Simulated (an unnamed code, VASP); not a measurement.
**BiH3Pb: VASP beside the unnamed code**

File INCAR:

```
PREC     = Accurate       # precision mode
ENCUT    = 600            # plane-wave cutoff, eV
EDIFF    = 1E-7           # SCF threshold, eV
ISMEAR   = 0              # smearing method
SIGMA    = 0.1            # smearing width, eV
LREAL    = F              # projectors in reciprocal space
LASPH    = T              # aspherical terms in the spheres
NELM     = 60             # most SCF steps
ALGO     = Fast           # electronic algorithm
ISIF     = 3              # what is computed and relaxed
LWAVE    = F              # write WAVECAR
LCHARG   = F              # write CHGCAR
GGA      = PE             # functional
IBRION   = 2              # ionic algorithm
NSW      = 90             # ionic steps
EDIFFG   = -0.04          # ionic threshold
```

KPOINTS

```
Automatic mesh
0
Gamma
  6 6 4
```

File POSCAR:

```
BiH3Pb
1.0
    3.6839072800      0.0000000000      0.0000000000
   -1.8419536400      3.1903572900      0.0000000000
    0.0000000000      0.0000000000      6.0029001500
Bi H Pb
1 3 1
Direct
    0.0000000000      0.0000000000      0.5792162200
    0.5242389100      0.4757610900      0.6073962100
    0.5242389100      0.0484778100      0.6073962100
    0.9515221900      0.4757610900      0.6073962100
    0.0000000000      0.0000000000      0.1732608900
```

Input for the unnamed code:

```yaml
crystal:
  lattice:
    - [3.68390728, 0.0, 0.0]
    - [-1.84195364, 3.19035729, 0.0]
    - [0.0, 0.0, 6.00290015]
  atoms:
    - { symbol: Bi, position: [0.0, 0.0, 0.57921622] }
    - { symbol: H, position: [0.52423891, 0.47576109, 0.60739621] }
    - { symbol: H, position: [0.52423891, 0.04847781, 0.60739621] }
    - { symbol: H, position: [0.95152219, 0.47576109, 0.60739621] }
    - { symbol: Pb, position: [0.0, 0.0, 0.17326089] }
basis:
  ecutwfc: 420
kpoints:
  mp_grid: { grid: [6, 6, 4] }
hamiltonian:
  xc: pbe
scf:
  occupations: { method: gaussian, width: 0.1 }
  lower_state_search: "off"
output:
  forces: true
  stress: true
  eigenvalues: true
relax:
  adjacent_minimum: "off"
  f_tol: 0.04
  max_steps: 70
  cell: { stress_tol: 0.4 }
```

Alike in both runs: task relaxation of cell and atoms; functional PBE; k mesh 6 × 6 × 4; occupations gaussian, width 0.1 eV; no spin polarisation.

```csv
,VASP,unnamed code
version,VASP 6.6.1,unnamed code
potentials or method,"VASP PAW PBE potentials, release 64 (Bi_d, H, Pb_d), cutoff 600 eV","scalar-relativistic, plane waves, PAW"
valence electrons in the cell,32,32
```

|  | VASP | unnamed code | unnamed code less VASP |
| --- | --- | --- | --- |
| gap on the k mesh at the Fermi level, each at its own relaxed structure (eV) | none | none | - |
| relaxed volume (Å³/atom) | 18.19 | 18.27 | +0.083 |
| relaxed length of the cell vector where the two differ most in proportion (Å) | 3.909 | 3.919 | +0.0096 |

A gap of «none» marks a metal or a gap that the smearing closes.

Neither program's run includes spin-orbit coupling. Noted on VASP's run: the volume moved by over 15 %.

Cost of the runs:

|  | VASP | unnamed code |
| --- | --- | --- |
| wall time | not given | 115 s |
| run on | 1 core | 1 thread |
| processor | virtual AMD Turin | Arm Neoverse N1 |
| launch command | `mpirun -np 1 vasp_std > vasp.out` | `dft run input.yaml --threads 1 --pin off --max-ram 2560MiB --backend cpu --events-out ev --progress --plain --runs-dir out` |

Each time is that of a single run on a shared host, so it is rough. The unnamed code's time covers its whole relaxation, of 16 steps. The unnamed code was a development build. These times show the scale of the cost.
